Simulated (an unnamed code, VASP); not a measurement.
## GaSb3 in VASP and in the unnamed code

INCAR

```
SYSTEM = GaSb3
ALGO = Normal ; EDIFF = 1E-6
ENCUT = 520 ; ISIF = 2
ISMEAR = 0 ; LASPH = .TRUE.
LCHARG = .TRUE. ; LELF = .TRUE.
LREAL = .FALSE. ; LVHAR = .TRUE.
LWAVE = .FALSE. ; NBANDS = 22
NELM = 100 ; PREC = Accurate
SIGMA = 0.15
```

The input KPOINTS:

```
k-points
0
G
  10 10 10
  0 0 0
```

File POSCAR:

```
GaSb3
1.0
   -0.0965263301      3.6220011279      3.2235810038
    3.5254747978      0.0000000000      3.1270546738
    3.6220011279      3.6220011279     -0.0965263301
Ga Sb
1 3
Direct
    0.0000000000      0.0000000000      0.0000000000
    0.2500000000      0.2500000000      0.2500000000
    0.7500000000      0.7500000000      0.7500000000
    0.5000000000      0.5000000000      0.5000000000
```

Input for the unnamed code:

```yaml
crystal:
  lattice:
    - [-0.0965263301, 3.6220011279, 3.2235810038]
    - [3.5254747978, 0.0, 3.1270546738]
    - [3.6220011279, 3.6220011279, -0.0965263301]
  atoms:
    - { symbol: Ga, position: [0.0, 0.0, 0.0] }
    - { symbol: Sb, position: [0.25, 0.25, 0.25] }
    - { symbol: Sb, position: [0.75, 0.75, 0.75] }
    - { symbol: Sb, position: [0.5, 0.5, 0.5] }
basis:
  ecutwfc: 420
kpoints:
  mp_grid: { grid: [10, 10, 10] }
hamiltonian:
  xc: lda
  pseudopotentials: { kind: paw, paw: { folder: soft_1 } }
scf:
  occupations: { method: gaussian, width: 0.15 }
output:
  forces: true
  stress: true
  eigenvalues: true
```

Change from the starting cell: engineering shear strain xz -0.0533, normal strain along z -0.1100.

Alike in both runs: task single point; functional LDA; k mesh 10 × 10 × 10; occupations gaussian, width 0.15 eV; no spin polarisation.

|  | VASP | unnamed code |
| --- | --- | --- |
| version | VASP 6.6.1 | unnamed code |
| potentials or method | VASP PAW LDA potentials, release 64 (Ga_d, Sb), cutoff 520 eV | scalar-relativistic, plane waves, PAW |
| valence electrons in the cell | 28 | 58 |

VASP gave:

| Quantity | Value |
| --- | --- |
| gap on the k mesh at the Fermi level (eV) | none |
| pressure (GPa) | 11.7 |
| traceless stress, the component that is largest in VASP (GPa) | 2.10 |
| rms of the force components (eV/Å) | 0.098 |

Task: Estimate the unnamed code's values.

Result: gap on the k mesh at the Fermi level (eV): none; pressure (GPa): 11.4; traceless stress, the component that is largest in VASP (GPa): 2.05; rms of the force components (eV/Å): 0.095.

LDA's correlation is that of Perdew and Zunger in VASP and of Perdew and Wang (1992) in the unnamed code. Atom by atom the forces differ by 0.003 eV/Å (rms over components). A gap of «none» marks a metal or a gap that the smearing closes. VASP's potentials hold 28 valence electrons a cell and the unnamed code's 58, so a difference there can come from the potentials and not from the codes.

Neither program's run includes spin-orbit coupling.

Time and hardware:

|  | VASP | unnamed code |
| --- | --- | --- |
| wall time | not given | 43 s |
| run on | 1 core | 2 threads |
| processor | Intel Xeon 6975P-C | Arm Neoverse N1 |
| launch command | `mpirun -np 1 vasp_std > vasp.out` | `dft run input.yaml --threads 2 --pin off --max-ram 4096MiB --backend cpu --events-out ev --progress --plain --runs-dir out` |

Each time is that of a single run on a host shared with other jobs, which can slow it. A run may also have computed things that aren't shown. The unnamed code was a development build.
